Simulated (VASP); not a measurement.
# Ti3N in VASP: single point with PBE+D3(BJ)

Aim: the single point of Ti3N with PBE+D3(BJ).

Program: VASP 6.6.1. These are calculated values, not measurements. Logs are shortened: lines on timing, memory, paths and dates and some standing lists are left out, and cuts for length are marked.

## Step 1: The cell of the first run

The cell holds a slab with vacuum, 4 atoms: a = 2.908 Å, b = 2.908 Å, c = 19.994 Å, α = 90.00°, β = 90.00°, γ = 120.00°.

## Step 2: Single point, PBE+D3(BJ)

The input, INCAR:

```
  PREC = Accurate
  ENCUT = 520
  EDIFF = 1E-6
  ISMEAR = -1
  SIGMA = 0.1
  LREAL = F
  LASPH = T
  NELM = 120
  ALGO = Normal
  ISIF = 2
  LWAVE = F
  LCHARG = F
  LDIPOL = T
  IDIPOL = 3
  DIPOL = 0.5 0.5 0.350
  GGA = PE
  IVDW = 12
  NBANDS = 28
  GGA_COMPAT = F
  NELMDL = -8
```

The input, KPOINTS:

```
Automatic mesh
0
Gamma
  9 9 1
```

The input, POSCAR:

```
Ti3N
1.0
    2.9075446931      0.0000000000      0.0000000000
   -1.4537723466      2.5180075669      0.0000000000
    0.0000000000      0.0000000000     19.9935258482
Ti N
3 1
Direct
    0.6666666667      0.3333333333      0.2000647625
    0.3333333333      0.6666666667      0.3124429306
    0.0000000000      0.0000000000      0.4248138079
    0.3333333333      0.6666666667      0.4625444547
```

Potentials or basis: VASP PAW PBE potentials, release 64 (Ti_sv, N).

The run is started by

```
$ cat potpaw_PBE.64/Ti_sv/POTCAR potpaw_PBE.64/N/POTCAR > POTCAR
$ mpirun -np 1 vasp_std > vasp.out
```

OUTCAR:

```text
PREC = Accurate
   ENCUT = 520
   EDIFF = 1E-6
   ISMEAR = -1
   LREAL = F
   LASPH = T
   NELM = 120
   ISIF = 2
   GGA = PE
   IVDW = 12
   NELMDL = -8
 IVDW          = 12

 ion  position               nearest neighbor table
   1  0.667  0.333  0.200-   2 2.80   2 2.80   2 2.80
   2  0.333  0.667  0.312-   3 2.80   3 2.80   3 2.80   1 2.80   1 2.80   1 2.80
   3  0.000  0.000  0.425-   4 1.84   4 1.84   4 1.84   2 2.80   2 2.80   2 2.80
   4  0.333  0.667  0.463-   3 1.84   3 1.84   3 1.84

  LATTYP: Found a hexagonal cell.
 ALAT       =     2.9075446931
 C/A-ratio  =     6.8764294133

  Lattice vectors:

 A1 = (   2.9075446931,   0.0000000000,   0.0000000000)
 A2 = (  -1.4537723466,   2.5180075669,   0.0000000000)
 A3 = (   0.0000000000,   0.0000000000,  19.9935258482)

Analysis of symmetry for initial positions (statically):
=====================================================================
 Subroutine PRICEL returns:
 Original cell was already a primitive cell.

 Routine SETGRP: Setting up the symmetry group for a
 hexagonal supercell.

 Subroutine GETGRP returns: Found  6 space group operations
 (whereof  6 operations were pure point group operations)
 out of a pool of 24 trial point group operations.

The static configuration has the point symmetry C_3v.

Analysis of symmetry for dynamics (positions and initial velocities):
=====================================================================
 Subroutine PRICEL returns:
 Original cell was already a primitive cell.

 Routine SETGRP: Setting up the symmetry group for a
 hexagonal supercell.

 Subroutine GETGRP returns: Found  6 space group operations
 (whereof  6 operations were pure point group operations)
 out of a pool of 24 trial point group operations.

The dynamic configuration has the point symmetry C_3v.

 Subroutine INISYM returns: Found  6 space group operations
 (whereof  6 operations are pure point group operations),
 and found     1 'primitive' translations

----------------------------------------------------------------------------------------

                                     Primitive cell

  volume of cell :     146.3770

  direct lattice vectors                    reciprocal lattice vectors
     2.907544693  0.000000000  0.000000000     0.343932804  0.198569697  0.000000000
    -1.453772347  2.518007567  0.000000000     0.000000000  0.397139394  0.000000000
     0.000000000  0.000000000 19.993525848     0.000000000  0.000000000  0.050016191

  length of vectors
     2.907544693  2.907544693 19.993525848     0.397139394  0.397139394  0.050016191

  position of ions in fractional coordinates (direct lattice)
     0.666666667  0.333333333  0.200064762
     0.333333333  0.666666667  0.312442931
     0.000000000  0.000000000  0.424813808
     0.333333333  0.666666667  0.462544455

  ion indices of the primitive-cell ions
   primitive index   ion index
                 1           1
                 2           2
                 3           3
                 4           4

----------------------------------------------------------------------------------------

 KPOINTS: Automatic mesh

Automatic generation of k-mesh.
 Grid dimensions read from file:
 generate k-points for:    9    9    1

 Generating k-lattice:

  Cartesian coordinates                     Fractional coordinates (reciprocal lattice)
     0.038214756  0.022063300  0.000000000     0.111111111 -0.000000000  0.000000000
     0.000000000  0.044126599  0.000000000     0.000000000  0.111111111  0.000000000
     0.000000000  0.000000000  0.050016191     0.000000000  0.000000000  1.000000000

  Length of vectors
     0.044126599  0.044126599  0.050016191

  Shift w.r.t. Gamma in fractional coordinates (k-lattice)
     0.000000000  0.000000000  0.000000000

 Subroutine IBZKPT returns following result:
 ===========================================

 Found     12 irreducible k-points:

 Following reciprocal coordinates:
            Coordinates               Weight
  0.000000  0.000000  0.000000      1.000000
  0.111111  0.000000  0.000000      6.000000
  0.222222 -0.000000  0.000000      6.000000
  0.333333 -0.000000  0.000000      6.000000
  0.444444 -0.000000  0.000000      6.000000
  0.111111  0.111111  0.000000      6.000000
  0.222222  0.111111  0.000000     12.000000
  0.333333  0.111111  0.000000     12.000000
  0.444444  0.111111  0.000000      6.000000
  0.222222  0.222222  0.000000      6.000000
  0.333333  0.222222  0.000000     12.000000
  0.333333  0.333333  0.000000      2.000000
   k-points           NKPTS =     12   k-points in BZ     NKDIM =     12   number of bands    NBANDS=     28
   number of dos      NEDOS =    301   number of ions     NIONS =      4
   total plane-waves  NPLWV =  86400
   dimension x,y,z NGX =    24 NGY =   24 NGZ =  150
   dimension x,y,z NGXF=    48 NGYF=   48 NGZF=  300
   ions per type =               3   1
   NGX,Y,Z   is equivalent  to a cutoff of  13.72, 13.72, 12.47 a.u.
   NGXF,Y,Z  is equivalent  to a cutoff of  27.45, 27.45, 24.94 a.u.
 SYSTEM =  unknown system
   PREC   = accura    normal or accurate (medium, high low for compatibility)
   ISTART =      0    job   : 0-new  1-cont  2-samecut
   ICHARG =      2    charge: 1-file 2-atom 10-const
   ISPIN  =      1    spin polarized calculation?
   LNONCOLLINEAR =      F non collinear calculations
   LSORBIT =      F    spin-orbit coupling
   LASPH  =      T    aspherical Exc in radial PAW
   ENCUT  =  520.0 eV  38.22 Ry    6.18 a.u.   5.41  5.41 37.17*2*pi/ulx,y,z
   NELM   =    120;   NELMIN=  2; NELMDL= -8     # of ELM steps
   EDIFF  = 0.1E-05   stopping-criterion for ELM
   LREAL  =      F    real-space projection
   EDIFFG = 0.1E-04   stopping-criterion for IOM
   NSW    =      0    number of steps for IOM
   IBRION =     -1    ionic relax: 0-MD 1-quasi-New 2-CG
   NFREE  =      0    steps in history (QN), initial steepest desc. (CG)
   ISIF   =      2    stress and relaxation
   ISYM   =      2    0-nonsym 1-usesym 2-fastsym
   POTIM  = 0.5000    time-step for ionic-motion
   TEBEG  =    0.0;   TEEND  =   0.0 temperature during run
   PSTRESS=    0.0 pullay stress
   NELECT =      41.0000    total number of electrons
   NUPDOWN=      -1.0000    fix difference up-down
   EMIN   =  10.00;   EMAX   =-10.00  energy-range for DOS
   EFERMI =   0.00;   METHOD = LEGACY
   ISMEAR =    -1;   SIGMA  =   0.10  broadening in eV -4-tet -1-fermi 0-gaus
   EFERMI_NEDOS =   21; number of points for ismear=-14 and -15
   IALGO  =     38    algorithm
   IMIX   =      4    mixing-type and parameters
     AMIX     =   0.40;   BMIX     =  1.00
     AMIX_MAG =   1.60;   BMIX_MAG =  1.00
  volume/ion in A,a.u.               =      36.59       246.95
  Fermi-wavevector in a.u.,A,eV,Ry     =   1.071137  2.024156 15.610444  1.147335
  Thomas-Fermi vector in A             =   2.206869
   LORBIT       =      0    0 simple, 1 ext, 2 COOP (PROOUT), +10 PAW based schemes
   GGA     = PE    functional components
   LHFCALC =     F    Hartree Fock is set to
   AEXX    =    0.0000 exact exchange contribution
   IVDW    =    12    specifies the selected vdW correction
   LEPSILON=     F    determine dielectric tensor
   LRPA    =     F    only Hartree local field effects (RPA)
 non-spin polarized calculation
  energy-cutoff  :      520.00
  volume of cell :      146.38
 maximum number of plane-waves:      4011
 NGX is ok and might be reduce to    24
   NGX = 11   NGY = 11   NGZ = 75

 dipolmoment           0.000000      0.000000     -0.214566 electrons x Angstroem

 number of electron      40.9999993 magnetization

 dipolmoment           0.000000      0.000000      0.058031 electrons x Angstroem

 Free energy of the ion-electron system (eV)
  ---------------------------------------------------
  ext. energy  EPLUGINS =         0.00000000
  ---------------------------------------------------
  free energy    TOTEN  =       -32.04977280 eV

  energy without entropy =      -31.92867519  energy(sigma->0) =      -31.98922400

 E-fermi :   0.0636     XC(G=0):  -5.2553

 val. band max:       -0.1746466425   @ k =   0.2222   0.1111   0.0000
 cond. band min:       0.0934710734   @ k =   0.3333   0.1111   0.0000
 fundamental gap:      0.2681177158
 Fermi energy:         0.0636036784

 k-point     1 :       0.0000    0.0000    0.0000
  band No.  band energies     occupation
      1     -56.7901      2.00000
      2     -56.6058      2.00000
      3     -56.4962      2.00000
      4     -33.2540      2.00000
      5     -32.9574      2.00000
      6     -32.7396      2.00000
[... 20 lines left out ...]
     27       1.9625      0.00000
     28       2.4704      0.00000

 k-point     2 :       0.1111    0.0000    0.0000
  band No.  band energies     occupation
      1     -56.7799      2.00000
      2     -56.5927      2.00000
      3     -56.4889      2.00000
      4     -33.2328      2.00000
      5     -32.9560      2.00000
      6     -32.8013      2.00000
[... 20 lines left out ...]
     27       1.8677      0.00000
     28       2.4969      0.00000

 k-point     3 :       0.2222   -0.0000    0.0000
  band No.  band energies     occupation
      1     -56.7538      2.00000
      2     -56.5585      2.00000
      3     -56.4709      2.00000
      4     -33.1865      2.00000
      5     -32.9963      2.00000
      6     -32.9690      2.00000
[... 20 lines left out ...]
     27       1.9939      0.00000
     28       2.6383      0.00000

 k-point     4 :       0.3333   -0.0000    0.0000
  band No.  band energies     occupation
      1     -56.7241      2.00000
      2     -56.5174      2.00000
      3     -56.4524      2.00000
      4     -33.2547      2.00000
      5     -33.1517      2.00000
      6     -33.0994      2.00000
[... 206 lines left out ...]
     27       2.6121      0.00000
     28       3.2327      0.00000

 k-point    11 :       0.3333    0.2222    0.0000
  band No.  band energies     occupation
      1     -56.6961      2.00000
      2     -56.4737      2.00000
      3     -56.4397      2.00000
      4     -33.3226      2.00000
      5     -33.1912      2.00000
      6     -33.0941      2.00000
[... 20 lines left out ...]
     27       2.7142      0.00000
     28       3.1589      0.00000

 k-point    12 :       0.3333    0.3333    0.0000
  band No.  band energies     occupation
      1     -56.6909      2.00000
      2     -56.4638      2.00000
      3     -56.4391      2.00000
      4     -33.2838      2.00000
      5     -33.1246      2.00000
      6     -33.1098      2.00000
[... 20 lines left out ...]
     27       2.7018      0.00000
     28       2.9130      0.00000

------------------------ aborting loop because EDIFF is reached ----------------------------------------

 vacuum level on the upper side and lower side of the slab       (xc-potential included)         0.498        -0.918

 Edisp (eV)   -1.48119

 E8    (eV) :    -0.7042

  FORCE on cell =-STRESS in cart. coord.  units (eV):
  Direction    XX          YY          ZZ          XY          YZ          ZX
  --------------------------------------------------------------------------------------
  -------------------------------------------------------------------------------------
  Total       6.00341     6.00341     2.34358    -0.00000    -0.00000     0.00000
  in kB      65.71060    65.71060    25.65176    -0.00000    -0.00000     0.00000
  external pressure =       52.36 kB  Pullay stress =        0.00 kB

 VOLUME and BASIS-vectors are now :
 -----------------------------------------------------------------------------
  energy-cutoff  :      520.00
  volume of cell :      146.38
      direct lattice vectors                 reciprocal lattice vectors
     2.907544693  0.000000000  0.000000000     0.343932804  0.198569697  0.000000000
    -1.453772347  2.518007567  0.000000000     0.000000000  0.397139394  0.000000000
     0.000000000  0.000000000 19.993525848     0.000000000  0.000000000  0.050016191

 POSITION                                       TOTAL-FORCE (eV/Angst)
 -----------------------------------------------------------------------------------
      1.45377      0.83934      4.00000        -0.000000      0.000000      0.414742
     -0.00000      1.67867      6.24684         0.000000     -0.000000     -1.894950
      0.00000      0.00000      8.49353        -0.000000      0.000000      1.482530
     -0.00000      1.67867      9.24789         0.000000      0.000000     -0.002321
 -----------------------------------------------------------------------------------
    total drift:                                0.000001      0.000000      0.000810

  FREE ENERGIE OF THE ION-ELECTRON SYSTEM (eV)
  ---------------------------------------------------
  free  energy   TOTEN  =       -33.5309579164 eV

  energy  without entropy=      -33.4098603056  energy(sigma->0) =      -33.47040911

 vacuum level on the upper side and lower side of the slab         5.735         4.263
```

It took 2.1 min on 1 thread of Intel Xeon 6975P-C, shared host; peak memory 0.29 GiB.

What came out:

```
Free energy                : -33.5310 eV
Largest force              : 1.895 eV/Å
Dispersion energy per atom : -0.370 eV
```

Forces in eV/Å, atoms in the order of the input:
```
Ti   0.000  0.000  0.415
Ti   0.000  0.000 -1.895
Ti   0.000  0.000  1.483
N    0.000  0.000 -0.002
```

Levels at points of the mesh, in eV from the Fermi level:
```
           k point  band 16  band 17  band 18  band 19  band 20  band 21  band 22  band 23  band 24  band 25
(0.00, 0.00, 0.00)    -3.88    -3.88    -3.44    -0.31     0.22     0.75     0.80     0.80     0.88     0.88
```

Caveat: three body term missing.
